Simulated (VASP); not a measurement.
# Al (P6_3/mmc) in VASP: a series of runs

Runs on Al. Level: LDA. Tasks: single point.

Program: VASP 6.6.1. These are calculated values, not measurements. Logs are shortened: lines on timing, memory, paths and dates and some standing lists are left out, and cuts for length are marked.

### Step 1. The cell of the first run

The structure is hexagonal, space group P6_3/mmc (No. 194). Conventional cell: a = 2.818 Å, b = 2.818 Å, c = 4.635 Å, α = 90.00°, β = 90.00°, γ = 120.00°. Al (site symmetry -6m2) has 12 Al at 2.82 to 2.83 Å within 3.7 Å.

This isn't the form of Al at room conditions, which is fcc.

### Step 2. Single point, LDA

File INCAR:

```
PREC = Accurate
ENCUT = 500
EDIFF = 1E-6
ISMEAR = 0
SIGMA = 0.1
LREAL = False
LASPH = True
NELM = 120
ALGO = Normal
ISIF = 2
LWAVE = False
LCHARG = False
NBANDS = 10
GGA_COMPAT = False
```

File KPOINTS:

```
Automatic mesh
0
Gamma
  15 15 8
```

File POSCAR:

```
Al
1.0
    2.8180148711      0.0000000000      0.0000000000
   -1.4090074356      2.4404724666      0.0000000000
    0.0000000000      0.0000000000      4.6350569183
Al
2
Direct
    0.3333333333      0.6666666667      0.2500000000
    0.6666666667      0.3333333333      0.7500000000
```

Potentials or basis: VASP PAW LDA potentials, release 64 (Al).

The run is started by

```
$ cat potpaw_LDA.64/Al/POTCAR > POTCAR
$ mpirun -np 1 vasp_std > vasp.out
```

OUTCAR:

```text
PREC = Accurate
   ENCUT = 500
   EDIFF = 1E-6
   ISMEAR = 0
   LREAL = False
   LASPH = True
   NELM = 120
   ISIF = 2

 ion  position               nearest neighbor table
   1  0.333  0.667  0.250-   2 2.83   2 2.83   2 2.83   2 2.83   2 2.83   2 2.83
   2  0.667  0.333  0.750-   1 2.83   1 2.83   1 2.83   1 2.83   1 2.83   1 2.83

  LATTYP: Found a hexagonal cell.
 ALAT       =     2.8180148711
 C/A-ratio  =     1.6447950527

  Lattice vectors:

 A1 = (   2.8180148711,   0.0000000000,   0.0000000000)
 A2 = (  -1.4090074356,   2.4404724666,   0.0000000000)
 A3 = (   0.0000000000,   0.0000000000,   4.6350569183)

Analysis of symmetry for initial positions (statically):
=====================================================================
 Subroutine PRICEL returns:
 Original cell was already a primitive cell.

 Routine SETGRP: Setting up the symmetry group for a
 hexagonal supercell.

 Subroutine GETGRP returns: Found 24 space group operations
 (whereof 12 operations were pure point group operations)
 out of a pool of 24 trial point group operations.

The static configuration has the point symmetry D_3d.
 The point group associated with its full space group is D_6h.

Analysis of symmetry for dynamics (positions and initial velocities):
=====================================================================
 Subroutine PRICEL returns:
 Original cell was already a primitive cell.

 Routine SETGRP: Setting up the symmetry group for a
 hexagonal supercell.

 Subroutine GETGRP returns: Found 24 space group operations
 (whereof 12 operations were pure point group operations)
 out of a pool of 24 trial point group operations.

The dynamic configuration has the point symmetry D_3d.
 The point group associated with its full space group is D_6h.

 Subroutine INISYM returns: Found 24 space group operations
 (whereof 12 operations are pure point group operations),
 and found     1 'primitive' translations

----------------------------------------------------------------------------------------

                                     Primitive cell

  volume of cell :      31.8766

  direct lattice vectors                    reciprocal lattice vectors
     2.818014871  0.000000000  0.000000000     0.354859731  0.204878361  0.000000000
    -1.409007436  2.440472467  0.000000000     0.000000000  0.409756723  0.000000000
     0.000000000  0.000000000  4.635056918     0.000000000  0.000000000  0.215747081

  length of vectors
     2.818014871  2.818014871  4.635056918     0.409756723  0.409756723  0.215747081

  position of ions in fractional coordinates (direct lattice)
     0.333333333  0.666666667  0.250000000
     0.666666667  0.333333333  0.750000000

  ion indices of the primitive-cell ions
   primitive index   ion index
                 1           1
                 2           2

----------------------------------------------------------------------------------------

 KPOINTS: Automatic mesh

Automatic generation of k-mesh.
 Grid dimensions read from file:
 generate k-points for:   15   15    8

 Generating k-lattice:

  Cartesian coordinates                     Fractional coordinates (reciprocal lattice)
     0.023657315  0.013658557  0.000000000     0.066666667  0.000000000  0.000000000
     0.000000000  0.027317115  0.000000000     0.000000000  0.066666667  0.000000000
     0.000000000  0.000000000  0.026968385     0.000000000  0.000000000  0.125000000

  Length of vectors
     0.027317115  0.027317115  0.026968385

  Shift w.r.t. Gamma in fractional coordinates (k-lattice)
     0.000000000  0.000000000  0.000000000

 Subroutine IBZKPT returns following result:
 ===========================================

 Found    135 irreducible k-points:

 Following reciprocal coordinates:
            Coordinates               Weight
  0.000000  0.000000  0.000000      1.000000
  0.066667 -0.000000  0.000000      6.000000
  0.133333 -0.000000  0.000000      6.000000
  0.200000  0.000000  0.000000      6.000000
  0.266667 -0.000000  0.000000      6.000000
  0.333333 -0.000000  0.000000      6.000000
[... 16 lines left out ...]
  0.333333  0.200000  0.000000     12.000000
  0.400000  0.200000  0.000000      6.000000
 [... further k-points ...]
   k-points           NKPTS =    135   k-points in BZ     NKDIM =    135   number of bands    NBANDS=     10
   number of dos      NEDOS =    301   number of ions     NIONS =      2
   total plane-waves  NPLWV =  20736
   dimension x,y,z NGX =    24 NGY =   24 NGZ =   36
   dimension x,y,z NGXF=    48 NGYF=   48 NGZF=   72
   ions per type =               2
   NGX,Y,Z   is equivalent  to a cutoff of  14.16, 14.16, 12.91 a.u.
   NGXF,Y,Z  is equivalent  to a cutoff of  28.32, 28.32, 25.82 a.u.
 SYSTEM =  unknown system
   PREC   = accura    normal or accurate (medium, high low for compatibility)
   ISTART =      0    job   : 0-new  1-cont  2-samecut
   ICHARG =      2    charge: 1-file 2-atom 10-const
   ISPIN  =      1    spin polarized calculation?
   LNONCOLLINEAR =      F non collinear calculations
   LSORBIT =      F    spin-orbit coupling
   LASPH  =      T    aspherical Exc in radial PAW
   ENCUT  =  500.0 eV  36.75 Ry    6.06 a.u.   5.14  5.14  8.45*2*pi/ulx,y,z
   NELM   =    120;   NELMIN=  2; NELMDL= -5     # of ELM steps
   EDIFF  = 0.1E-05   stopping-criterion for ELM
   LREAL  =      F    real-space projection
   EDIFFG = 0.1E-04   stopping-criterion for IOM
   NSW    =      0    number of steps for IOM
   IBRION =     -1    ionic relax: 0-MD 1-quasi-New 2-CG
   NFREE  =      0    steps in history (QN), initial steepest desc. (CG)
   ISIF   =      2    stress and relaxation
   ISYM   =      2    0-nonsym 1-usesym 2-fastsym
   POTIM  = 0.5000    time-step for ionic-motion
   TEBEG  =    0.0;   TEEND  =   0.0 temperature during run
   PSTRESS=    0.0 pullay stress
   NELECT =       6.0000    total number of electrons
   NUPDOWN=      -1.0000    fix difference up-down
   EMIN   =  10.00;   EMAX   =-10.00  energy-range for DOS
   EFERMI =   0.00;   METHOD = LEGACY
   ISMEAR =     0;   SIGMA  =   0.10  broadening in eV -4-tet -1-fermi 0-gaus
   EFERMI_NEDOS =   21; number of points for ismear=-14 and -15
   IALGO  =     38    algorithm
   IMIX   =      4    mixing-type and parameters
     AMIX     =   0.40;   BMIX     =  1.00
     AMIX_MAG =   1.60;   BMIX_MAG =  1.00
  volume/ion in A,a.u.               =      15.94       107.56
  Fermi-wavevector in a.u.,A,eV,Ry     =   0.938212  1.772964 11.976426  0.880242
  Thomas-Fermi vector in A             =   2.065401
   LORBIT       =      0    0 simple, 1 ext, 2 COOP (PROOUT), +10 PAW based schemes
   GGA     = CA    functional components
   LHFCALC =     F    Hartree Fock is set to
   AEXX    =    0.0000 exact exchange contribution
   IVDW    =     0    specifies the selected vdW correction
   LEPSILON=     F    determine dielectric tensor
   LRPA    =     F    only Hartree local field effects (RPA)
 non-spin polarized calculation
 Gauss-broadening in eV      SIGMA  =   0.10
  energy-cutoff  :      500.00
  volume of cell :       31.88
 maximum number of plane-waves:       820
 NGX is ok and might be reduce to    24

 number of electron       6.0000000 magnetization

 Free energy of the ion-electron system (eV)
  ---------------------------------------------------
  ext. energy  EPLUGINS =         0.00000000
  ---------------------------------------------------
  free energy    TOTEN  =        -8.32151698 eV

  energy without entropy =       -8.31859538  energy(sigma->0) =       -8.32005618

 E-fermi :   8.1685     XC(G=0): -10.4737

 val. band max:        8.1396067869   @ k =   0.3333   0.0667   0.5000
 cond. band min:       8.2133465349   @ k =   0.3333  -0.0000   0.1250
 fundamental gap:      0.0737397480
 Fermi energy:         8.1684918909

 k-point     1 :       0.0000    0.0000    0.0000
  band No.  band energies     occupation
      1      -3.1877      2.00000
      2       3.4300      2.00000
      3       3.6221      2.00000
      4      19.0096      0.00000
      5      19.0096      0.00000
      6      19.3724      0.00000
      7      19.3724      0.00000
      8      20.3174      0.00000
      9      22.4779      0.00000
     10      22.5423      0.00000

 k-point     2 :       0.0667   -0.0000    0.0000
  band No.  band energies     occupation
      1      -3.0776      2.00000
      2       3.5319      2.00000
      3       3.7295      2.00000
      4      17.0035      0.00000
      5      17.8667      0.00000
      6      19.1029      0.00000
      7      20.7004      0.00000
      8      21.1055      0.00000
      9      22.2893      0.00000
     10      22.7402      0.00000

 k-point     3 :       0.1333   -0.0000    0.0000
  band No.  band energies     occupation
      1      -2.7478      2.00000
      2       3.8374      2.00000
      3       4.0501      2.00000
      4      14.4785      0.00000
      5      16.7493      0.00000
      6      18.1051      0.00000
      7      20.3583      0.00000
      8      20.4357      0.00000
      9      22.1000      0.00000
     10      22.1889      0.00000

 k-point     4 :       0.2000    0.0000    0.0000
  band No.  band energies     occupation
      1      -2.1999      2.00000
      2       4.3467      2.00000
      3       4.5771      2.00000
      4      12.0263      0.00000
      5      15.8176      0.00000
      6      16.9174      0.00000
      7      18.0793      0.00000
      8      18.6203      0.00000
      9      21.3993      0.00000
     10      21.8825      0.00000
[... 222 lines left out ...]
 k-point    22 :       0.2667    0.2000    0.0000
  band No.  band energies     occupation
      1       0.8261      2.00000
      2       6.6914      2.00000
      3       7.1892      2.00000
      4       7.8034      2.00000
      5       8.9920      0.00000
      6      13.2386      0.00000
      7      13.8434      0.00000
      8      15.2479      0.00000
      9      15.5294      0.00000
     10      22.2228      0.00000

 k-point    23 :       0.3333    0.2000    0.0000
  band No.  band energies     occupation
      1       2.0999      2.00000
      2       5.2020      2.00000
      3       8.0082      1.97658
      4       8.3835      0.00236
      5       9.2449      0.00000
      6      11.5297      0.00000
      7      12.2461      0.00000
      8      14.8406      0.00000
      9      15.1993      0.00000
     10      22.0108      0.00000

 k-point    24 :       0.4000    0.2000    0.0000
  band No.  band energies     occupation
      1       3.4910      2.00000
      2       3.6464      2.00000
      3       8.0521      1.90015
      4       9.4340      0.00000
      5       9.8886      0.00000
      6      10.2953      0.00000
      7      11.2637      0.00000
      8      14.7164      0.00000
      9      15.0950      0.00000
     10      21.9337      0.00000

 [... further k-points ...]

------------------------ aborting loop because EDIFF is reached ----------------------------------------

  FORCE on cell =-STRESS in cart. coord.  units (eV):
  Direction    XX          YY          ZZ          XY          YZ          ZX
  --------------------------------------------------------------------------------------
  -------------------------------------------------------------------------------------
  Total        0.0159310      0.0159310      0.0141094     -0.0000000     -0.0000000      0.0000000
  in kB        0.8007208      0.8007208      0.7091657     -0.0000000     -0.0000000      0.0000000
  external PRESSURE =       0.7702024 kB  Pullay stress =       0.0000000 kB

 VOLUME and BASIS-vectors are now :
 -----------------------------------------------------------------------------
  energy-cutoff  :      500.00
  volume of cell :       31.88
      direct lattice vectors                 reciprocal lattice vectors
     2.818014871  0.000000000  0.000000000     0.354859731  0.204878361  0.000000000
    -1.409007436  2.440472467  0.000000000     0.000000000  0.409756723  0.000000000
     0.000000000  0.000000000  4.635056918     0.000000000  0.000000000  0.215747081

 POSITION                                       TOTAL-FORCE (eV/Angst)
 -----------------------------------------------------------------------------------
     -0.00000      1.62698      1.15876        -0.000000      0.000000      0.000000
      1.40901      0.81349      3.47629         0.000000     -0.000000     -0.000000
 -----------------------------------------------------------------------------------
    total drift:                                0.000000     -0.000000     -0.000000

  FREE ENERGIE OF THE ION-ELECTRON SYSTEM (eV)
  ---------------------------------------------------
  free  energy   TOTEN  =        -8.3215169805 eV

  energy  without entropy=       -8.3185953806  energy(sigma->0) =       -8.32005618
```

Wall time 14 s (1 thread of Intel Xeon 8481C, shared host); peak memory 0.15 GiB.

Results:

```
Free energy            : -8.3215 eV
Pressure               : 0.1 GPa
Band gap on the k mesh : zero (bands 3 and 4 overlap by 7.41 eV)
```

### Step 3. Single point, LDA

This run uses another cell than the first one, of 16.60 Å³/atom.

File INCAR:

```
SYSTEM = Al
PREC = Accurate
ENCUT = 500
EDIFF = 1E-6
ISMEAR = 0
SIGMA = 0.1
LREAL = .FALSE.
LASPH = .TRUE.
NELM = 120
ALGO = Normal
ISIF = 2
LWAVE = .FALSE.
LCHARG = .FALSE.
NBANDS = 10
GGA_COMPAT = .FALSE.
```

File KPOINTS:

```
Automatic mesh
0
G
  9 9 4
  0 0 0
```

File POSCAR:

```
Al
1.0
    2.8633495052      0.0000000000      0.0000000000
   -1.4316747526      2.4797334114      0.0000000000
    0.0000000000      0.0000000000      4.6758497419
Al
2
Direct
    0.3333333333      0.6666666667      0.2500000000
    0.6666666667      0.3333333333      0.7500000000
```

Potentials or basis: VASP PAW LDA potentials, release 64 (Al).

The run is started by

```
$ cat potpaw_LDA.64/Al/POTCAR > POTCAR
$ mpirun -np 1 vasp_std > vasp.out
```

Run time: 6.7 s. Hardware: 1 thread of Intel Xeon 8481C, shared host; peak memory 0.13 GiB.

It converged, with:

```yaml
Free_energy: -8.2800 eV
Pressure: -2.9 GPa
Band_gap_on_the_k_mesh: zero (bands 3 and 4 overlap by 7.08 eV)
```

Stress tensor (GPa, compression positive):
```
-2.57  0.00  0.00
 0.00 -2.57  0.00
 0.00  0.00 -3.68
```

Levels at points of the mesh, in eV from the Fermi level:
```csv
k point,band 1,band 2,band 3,band 4,band 5,band 6
"(0.00, 0.00, 0.00)",-11.00,-4.46,-4.33,10.45,10.45,10.96
"(0.00, 0.00, 0.50)",-9.32,-9.32,3.48,3.48,11.75,11.75
```

The gap in the log of VASP goes by the Fermi energy; the results here count the filled bands.